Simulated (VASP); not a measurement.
# TePb2S (Cm) in VASP: notebook

TePb2S is run at these levels: LDA; tasks: single point.

All numbers are computed with VASP 6.6.1; they aren't measurements. Logs are shortened: lines on timing, memory, paths and dates and some standing lists are left out, and cuts for length are marked.

## 1. The cell of the first run

The structure is monoclinic, space group Cm (No. 8). The conventional cell has a = 7.487 Å, b = 4.323 Å, c = 7.469 Å, α = 90.00°, β = 109.52°, γ = 90.00°. Te (site symmetry m) has 6 Pb at 3.00 to 3.27 Å and 3 S at 4.05 Å within 4.1 Å. Within 4.6 Å of Pb (site symmetry m) lie 3 S at 3.04 to 3.22 Å and 3 Te at 3.09 to 3.27 Å and 11 Pb at 3.83 to 4.55 Å. Pb (site symmetry m) has 3 S at 2.76 to 2.96 Å and 3 Te at 3.00 to 3.18 Å within 3.6 Å. S (site symmetry m) has 6 Pb at 2.76 to 3.22 Å within 3.6 Å.

## 2. Single point, LDA (atoms displaced along a vibrational mode)

The input, INCAR:

```
PREC = Accurate ; ENCUT = 500
EDIFF = 1E-6 ; ISMEAR = 0
SIGMA = 0.05 ; LREAL = False
LASPH = True ; NELM = 120
ALGO = Normal ; ISIF = 2
LWAVE = False ; LCHARG = True
GGA = CA ; LELF = True
LVHAR = True ; NBANDS = 28
GGA_COMPAT = False
```

The input, KPOINTS:

```
regular mesh
0
Gamma
  9 9 9
```

The input, POSCAR:

```
TePb2S
1.0
    2.1613616598      1.2478627361      7.0396532583
   -2.1613616598      1.2478627361      7.0396532583
    0.0000000000     -2.4957254723      7.0396532583
Te Pb S
1 2 1
Direct
    0.5033957602      0.5033957602      0.5033957602
    0.7206304208      0.7206304208      0.7819352405
    0.2791759518      0.2791759518      0.2178711321
   -0.0122638616     -0.0122638616     -0.0122638616
```

Potentials or basis: VASP PAW LDA potentials, release 64 (Te, Pb_d, S).

Command:

```sh
cat potpaw_LDA.64/Te/POTCAR potpaw_LDA.64/Pb_d/POTCAR potpaw_LDA.64/S/POTCAR > POTCAR
mpirun -np 1 vasp_std > vasp.out
```

OUTCAR:

```text
PREC = Accurate
   ENCUT = 500
   EDIFF = 1E-6
   ISMEAR = 0
   LREAL = False
   LASPH = True
   NELM = 120
   ISIF = 2
   GGA = CA

 ion  position               nearest neighbor table
   1  0.503  0.503  0.503-   3 3.00   2 3.09   3 3.18   3 3.18   2 3.27   2 3.27
   2  0.721  0.721  0.782-   4 3.04   4 3.04   1 3.09   4 3.22   1 3.27   1 3.27   3 3.83   3 4.12
                             3 4.12
   3  0.279  0.279  0.218-   4 2.76   4 2.76   4 2.96   1 3.00   1 3.18   1 3.18   2 3.83   2 4.12
                             2 4.12
   4  0.988  0.988  0.988-   3 2.76   3 2.76   3 2.96   2 3.04   2 3.04   2 3.22

  LATTYP: Found a trigonal (rhomboedric) cell.
 ALAT       =     7.4689600099
 COS(alpha) =     0.8325193592

  Lattice vectors:

 A1 = (   2.1613616598,   1.2478627361,   7.0396532583)
 A2 = (  -2.1613616598,   1.2478627361,   7.0396532583)
 A3 = (   0.0000000000,  -2.4957254723,   7.0396532583)

Analysis of symmetry for initial positions (statically):
=====================================================================
 Subroutine PRICEL returns:
 Original cell was already a primitive cell.

 Routine SETGRP: Setting up the symmetry group for a
 trigonal (rhombohedral) supercell.

 Subroutine GETGRP returns: Found  2 space group operations
 (whereof  2 operations were pure point group operations)
 out of a pool of 12 trial point group operations.

The static configuration has the point symmetry C_1h.

Analysis of symmetry for dynamics (positions and initial velocities):
=====================================================================
 Subroutine PRICEL returns:
 Original cell was already a primitive cell.

 Routine SETGRP: Setting up the symmetry group for a
 trigonal (rhombohedral) supercell.

 Subroutine GETGRP returns: Found  2 space group operations
 (whereof  2 operations were pure point group operations)
 out of a pool of 12 trial point group operations.

The dynamic configuration has the point symmetry C_1h.

 Subroutine INISYM returns: Found  2 space group operations
 (whereof  2 operations are pure point group operations),
 and found     1 'primitive' translations

----------------------------------------------------------------------------------------

                                     Primitive cell

  volume of cell :     113.9192

  direct lattice vectors                    reciprocal lattice vectors
     2.161361660  1.247862736  7.039653258     0.231335648  0.133561699  0.047350817
    -2.161361660  1.247862736  7.039653258    -0.231335648  0.133561699  0.047350817
     0.000000000 -2.495725472  7.039653258     0.000000000 -0.267123397  0.047350817

  length of vectors
     7.468960010  7.468960010  7.468960010     0.271287687  0.271287687  0.271287687

  position of ions in fractional coordinates (direct lattice)
     0.503395760  0.503395760  0.503395760
     0.720630421  0.720630421  0.781935240
     0.279175952  0.279175952  0.217871132
     0.987736138  0.987736138  0.987736138

  ion indices of the primitive-cell ions
   primitive index   ion index
                 1           1
                 2           2
                 3           3
                 4           4

----------------------------------------------------------------------------------------

 KPOINTS: regular mesh

Automatic generation of k-mesh.
 Grid dimensions read from file:
 generate k-points for:    9    9    9

 Generating k-lattice:

  Cartesian coordinates                     Fractional coordinates (reciprocal lattice)
     0.025703961  0.014840189  0.005261202     0.111111111  0.000000000  0.000000000
    -0.025703961  0.014840189  0.005261202     0.000000000  0.111111111  0.000000000
     0.000000000 -0.029680377  0.005261202     0.000000000  0.000000000  0.111111111

  Length of vectors
     0.030143076  0.030143076  0.030143076

  Shift w.r.t. Gamma in fractional coordinates (k-lattice)
     0.000000000  0.000000000  0.000000000

 Subroutine IBZKPT returns following result:
 ===========================================

 Found    205 irreducible k-points:

 Following reciprocal coordinates:
            Coordinates               Weight
  0.000000  0.000000  0.000000      1.000000
  0.111111 -0.000000  0.000000      4.000000
  0.000000  0.000000  0.111111      2.000000
  0.222222 -0.000000  0.000000      4.000000
  0.000000  0.000000  0.222222      2.000000
  0.333333  0.000000  0.000000      4.000000
[... 16 lines left out ...]
  0.111111 -0.000000 -0.444444      4.000000
 -0.333333  0.111111 -0.000000      4.000000
 [... further k-points ...]
   k-points           NKPTS =    205   k-points in BZ     NKDIM =    205   number of bands    NBANDS=     28
   number of dos      NEDOS =    301   number of ions     NIONS =      4
   total plane-waves  NPLWV = 157464
   dimension x,y,z NGX =    54 NGY =   54 NGZ =   54
   dimension x,y,z NGXF=   108 NGYF=  108 NGZF=  108
   ions per type =               1   2   1
   NGX,Y,Z   is equivalent  to a cutoff of  12.02, 12.02, 12.02 a.u.
   NGXF,Y,Z  is equivalent  to a cutoff of  24.04, 24.04, 24.04 a.u.
 SYSTEM =  unknown system
   PREC   = accura    normal or accurate (medium, high low for compatibility)
   ISTART =      0    job   : 0-new  1-cont  2-samecut
   ICHARG =      2    charge: 1-file 2-atom 10-const
   ISPIN  =      1    spin polarized calculation?
   LNONCOLLINEAR =      F non collinear calculations
   LSORBIT =      F    spin-orbit coupling
   LASPH  =      T    aspherical Exc in radial PAW
   ENCUT  =  500.0 eV  36.75 Ry    6.06 a.u.  13.62 13.62 13.62*2*pi/ulx,y,z
   NELM   =    120;   NELMIN=  2; NELMDL= -5     # of ELM steps
   EDIFF  = 0.1E-05   stopping-criterion for ELM
   LREAL  =      F    real-space projection
[... 7 lines left out ...]
   TEBEG  =    0.0;   TEEND  =   0.0 temperature during run
   PSTRESS=    0.0 pullay stress
   NELECT =      40.0000    total number of electrons
   NUPDOWN=      -1.0000    fix difference up-down
   EMIN   =  10.00;   EMAX   =-10.00  energy-range for DOS
   EFERMI =   0.00;   METHOD = LEGACY
   ISMEAR =     0;   SIGMA  =   0.05  broadening in eV -4-tet -1-fermi 0-gaus
   EFERMI_NEDOS =   21; number of points for ismear=-14 and -15
   IALGO  =     38    algorithm
   IMIX   =      4    mixing-type and parameters
     AMIX     =   0.40;   BMIX     =  1.00
     AMIX_MAG =   1.60;   BMIX_MAG =  1.00
  volume/ion in A,a.u.               =      28.48       192.19
  Fermi-wavevector in a.u.,A,eV,Ry     =   1.154948  2.182536 18.148889  1.333906
  Thomas-Fermi vector in A             =   2.291581
   LORBIT       =      0    0 simple, 1 ext, 2 COOP (PROOUT), +10 PAW based schemes
   GGA     = CA    functional components
   LHFCALC =     F    Hartree Fock is set to
   AEXX    =    0.0000 exact exchange contribution
   IVDW    =     0    specifies the selected vdW correction
   LEPSILON=     F    determine dielectric tensor
   LRPA    =     F    only Hartree local field effects (RPA)
 non-spin polarized calculation
 Gauss-broadening in eV      SIGMA  =   0.05
  energy-cutoff  :      500.00
  volume of cell :      113.92
 maximum number of plane-waves:      2917
   NGX = 27   NGY = 27   NGZ = 27

 number of electron      39.9999997 magnetization

 Free energy of the ion-electron system (eV)
  ---------------------------------------------------
  ext. energy  EPLUGINS =         0.00000000
  ---------------------------------------------------
  free energy    TOTEN  =       -18.48193494 eV

  energy without entropy =      -18.48193494  energy(sigma->0) =      -18.48193494

 E-fermi :   6.1840     XC(G=0):  -9.9947

 val. band max:        5.9657168572   @ k =   0.0000   0.0000   0.0000
 cond. band min:       6.5055875785   @ k =  -0.4444  -0.4444   0.1111
 fundamental gap:      0.5398707213
 Fermi energy:         6.1840246215

 k-point     1 :       0.0000    0.0000    0.0000
  band No.  band energies     occupation
      1     -10.8116      2.00000
      2     -10.8098      2.00000
      3     -10.7919      2.00000
      4     -10.7901      2.00000
      5     -10.7792      2.00000
      6     -10.6261      2.00000
[... 20 lines left out ...]
     27      12.1513      0.00000
     28      12.2548      0.00000

 k-point     2 :       0.1111   -0.0000    0.0000
  band No.  band energies     occupation
      1     -10.8147      2.00000
      2     -10.8071      2.00000
      3     -10.7909      2.00000
      4     -10.7893      2.00000
      5     -10.7815      2.00000
      6     -10.6330      2.00000
[... 20 lines left out ...]
     27      11.8100      0.00000
     28      12.5524      0.00000

 k-point     3 :       0.0000    0.0000    0.1111
  band No.  band energies     occupation
      1     -10.8155      2.00000
      2     -10.8058      2.00000
      3     -10.7932      2.00000
      4     -10.7889      2.00000
      5     -10.7794      2.00000
      6     -10.6363      2.00000
[... 20 lines left out ...]
     27      11.7865      0.00000
     28      12.5765      0.00000

 k-point     4 :       0.2222   -0.0000    0.0000
  band No.  band energies     occupation
      1     -10.8267      2.00000
      2     -10.8012      2.00000
      3     -10.7927      2.00000
      4     -10.7840      2.00000
      5     -10.7810      2.00000
      6     -10.6558      2.00000
[... 578 lines left out ...]
     27      11.9153      0.00000
     28      12.8072      0.00000

 k-point    23 :       0.1111   -0.0000   -0.4444
  band No.  band energies     occupation
      1     -10.8512      2.00000
      2     -10.8023      2.00000
      3     -10.7980      2.00000
      4     -10.7701      2.00000
      5     -10.7671      2.00000
      6     -10.6987      2.00000
[... 20 lines left out ...]
     27      11.7970      0.00000
     28      13.0304      0.00000

 k-point    24 :      -0.3333    0.1111   -0.0000
  band No.  band energies     occupation
      1     -10.8468      2.00000
      2     -10.8062      2.00000
      3     -10.7969      2.00000
      4     -10.7750      2.00000
      5     -10.7684      2.00000
      6     -10.6855      2.00000
[... 20 lines left out ...]
     27      12.0078      0.00000
     28      12.7778      0.00000

 [... further k-points ...]
[... 5 lines left out ...]
  --------------------------------------------------------------------------------------
  -------------------------------------------------------------------------------------
  Total        0.4363570      0.9759827      0.4483490      0.0000000     -0.3716786      0.0000000
  in kB        6.1369946     13.7263777      6.3056527      0.0000000     -5.2273469      0.0000000
  external PRESSURE =       8.7230083 kB  Pullay stress =       0.0000000 kB

 VOLUME and BASIS-vectors are now :
 -----------------------------------------------------------------------------
  energy-cutoff  :      500.00
  volume of cell :      113.92
      direct lattice vectors                 reciprocal lattice vectors
     2.161361660  1.247862736  7.039653258     0.231335648  0.133561699  0.047350817
    -2.161361660  1.247862736  7.039653258    -0.231335648  0.133561699  0.047350817
     0.000000000 -2.495725472  7.039653258     0.000000000 -0.267123397  0.047350817

 POSITION                                       TOTAL-FORCE (eV/Angst)
 -----------------------------------------------------------------------------------
      0.00000     -0.00000     10.63119         0.000000      0.064895     -0.966207
      0.00000     -0.15300     15.65053         0.000000      0.311075      0.102253
      0.00000      0.15300      5.46434         0.000000     -0.582597     -0.050971
      0.00000     -0.00000     20.85996         0.000000      0.206628      0.914925
 -----------------------------------------------------------------------------------
    total drift:                               -0.000000      0.000167     -0.000413

  FREE ENERGIE OF THE ION-ELECTRON SYSTEM (eV)
  ---------------------------------------------------
  free  energy   TOTEN  =       -18.4819349436 eV

  energy  without entropy=      -18.4819349436  energy(sigma->0) =      -18.48193494
```

Wall time 31 min (1 thread of Intel Xeon Platinum 8375C at 2.90GHz (Ice Lake), shared host); peak memory 0.72 GiB.

Results:

| Item | Value |
| --- | --- |
| Free energy | -18.4819 eV |
| Pressure | 0.9 GPa |
| Largest force | 0.968 eV/Å |
| Band gap on the k mesh | 0.54 eV (least direct gap 0.74 eV) |

Forces in eV/Å, atoms in the order of the input:
```
Te   0.000  0.065 -0.966
Pb   0.000  0.311  0.102
Pb   0.000 -0.583 -0.051
S    0.000  0.207  0.915
```

Caveat: the cell differs from its parent crystal (atoms displaced along a vibrational mode); spin-orbit coupling is left out, which moves the levels of the heavy elements; an odd mesh through Γ misses points on the zone boundary, where band edges can lie.

## 3. Single point, LDA (atoms displaced along a vibrational mode)

The input, INCAR:

```
SYSTEM = TePb2S
ALGO = Normal
EDIFF = 1E-6
ENCUT = 500
GGA_COMPAT = .FALSE.
ISIF = 2
ISMEAR = 0
LASPH = .TRUE.
LCHARG = .FALSE.
LREAL = .FALSE.
LWAVE = .FALSE.
NBANDS = 28
NELM = 120
PREC = Accurate
SIGMA = 0.05
```

The input, KPOINTS:

```
k-points
0
G
  9 9 9
  0 0 0
```

The input, POSCAR:

```
TePb2S
1.0
    2.1613616598      1.2478627361      7.0396532583
   -2.1613616598      1.2478627361      7.0396532583
    0.0000000000     -2.4957254723      7.0396532583
Te Pb S
1 2 1
Direct
    0.5016978801      0.5016978801      0.5016978801
    0.7615487074      0.7615487074      0.7002438878
    0.2383544789      0.2383544789      0.2996592985
   -0.0061319308     -0.0061319308     -0.0061319308
```

Potentials or basis: VASP PAW LDA potentials, release 64 (Te, Pb_d, S).

Command:

```sh
cat potpaw_LDA.64/Te/POTCAR potpaw_LDA.64/Pb_d/POTCAR potpaw_LDA.64/S/POTCAR > POTCAR
mpirun -np 1 vasp_std > vasp.out
```

It took 51 min on 1 thread of Intel Xeon 8259CL, shared host; peak memory 0.73 GiB.

The run converged. Its results:

| Property | Result |
| --- | --- |
| Free energy | -18.5994 eV |
| Pressure | 0.5 GPa |
| Largest force | 0.488 eV/Å |
| Band gap on the k mesh | 0.49 eV (least direct gap 0.52 eV) |

Forces on the atoms (eV/Å):
```
Te   0.000 -0.014 -0.487
Pb   0.000 -0.325  0.041
Pb   0.000  0.483 -0.018
S    0.000 -0.144  0.465
```

Stress tensor (GPa, compression positive):
```
 0.72  0.00  0.00
 0.00  0.34 -0.07
 0.00 -0.07  0.55
```

Levels at points of the mesh, in eV from the valence-band top:
| k point | band 16 | band 17 | band 18 | band 19 | band 20 | band 21 | band 22 | band 23 | band 24 | band 25 |
| --- | --- | --- | --- | --- | --- | --- | --- | --- | --- | --- |
| (0.00, 0.00, 0.00) | -2.12 | -1.86 | -1.08 | -0.67 | 0.00 | 0.52 | 1.32 | 1.49 | 4.64 | 4.65 |

Caveat: the cell differs from its parent crystal (atoms displaced along a vibrational mode); spin-orbit coupling is left out, which moves the levels of the heavy elements; an odd mesh through Γ misses points on the zone boundary, where band edges can lie.
